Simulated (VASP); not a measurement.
Write the native input for VASP 6.6.1 that does the following.

* Task: single point
* Functional: PBE
* Potentials or basis: VASP PAW PBE potentials, release 64 (Si, C)
* Cutoff: 520 eV
* k mesh: 12 × 12 × 1
* Occupations: gaussian, width 0.04 eV
* Spin: no spin polarisation
* Dipole correction: yes
* Further INCAR settings: ALGO = Normal; EDIFF = 1e-06; NBANDS = 11; NELMDL = -8

The structure of SiC (r.ap) lies in POSCAR:

```
SiC
1.0
    3.0455690678      0.0000000000      0.0000000000
   -1.5227845339      2.6375401817      0.0000000000
    0.0000000000      0.0000000000     22.6000000000
Si C
1 1
Direct
    0.3333333333      0.6666666667      0.3338206857
    0.6666666667      0.3333333333      0.3335455580
```

These files were run (other wordings do the same):

INCAR

```
  ALGO = Normal
  DIPOL = 0.5 0.5 0.334
  EDIFF = 1E-6
  ENCUT = 520
  GGA = PE
  GGA_COMPAT = F
  IDIPOL = 3
  ISIF = 2
  ISMEAR = 0
  LASPH = T
  LCHARG = F
  LDIPOL = T
  LREAL = F
  LWAVE = F
  NBANDS = 11
  NELM = 120
  NELMDL = -8
  PREC = Accurate
  SIGMA = 0.04
```

KPOINTS

```
k-points
0
Gamma
  12 12 1
```

Potentials or basis: VASP PAW PBE potentials, release 64 (Si, C).

Launch:

```sh
$ cat potpaw_PBE.64/Si/POTCAR potpaw_PBE.64/C/POTCAR > POTCAR
$ mpirun -np 1 vasp_std > vasp.out
```

Results of the run:

```yaml
Largest_force: 0.033 eV/Å
Band_gap_on_the_k_mesh: 2.64 eV, indirect (least direct gap 2.71 eV)
```

Run time: 39 s on 1 thread of Intel(R) Xeon(R) Platinum 8488C (Sapphire Rapids), on a shared host, peak memory 0.29 GiB.
